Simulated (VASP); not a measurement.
A run of VASP 6.6.1 is set up as follows.

INCAR

```
SYSTEM = Be
PREC = Accurate
ENCUT = 600
EDIFF = 1E-6
ISMEAR = 0
SIGMA = 0.2
LREAL = .False.
LASPH = .True.
NELM = 120
ALGO = Normal
ISIF = 2
LWAVE = .False.
LCHARG = .False.
GGA = PE
NBANDS = 9
GGA_COMPAT = .False.
```

KPOINTS

```
Automatic mesh
0
Gamma
  13 13 13
  0 0 0
```

File POSCAR:

```
Be
1.0
    0.0000000000      2.4484684234      2.4484684234
    2.4484684234      0.0000000000      2.4484684234
    2.4484684234      2.4484684234      0.0000000000
Be
2
Direct
    0.0000000000      0.0000000000      0.0000000000
    0.2500000000      0.2500000000      0.2500000000
```

Potentials or basis: VASP PAW PBE potentials, release 64 (Be).

Run with:

```sh
$ cat potpaw_PBE.64/Be/POTCAR > POTCAR
$ mpirun -np 1 vasp_std > vasp.out
```

Q: Predict the pressure.

A: 0.0 GPa.

Q: Estimate the band gap on the k mesh.

A: Zero (bands 2 and 3 overlap by 6.10 eV).

Time and hardware: the PBE single point behind this (2 atoms in its input) needed 28 s on one MPI rank of Intel Xeon (Emerald Rapids). The host was shared, so the time is rough.
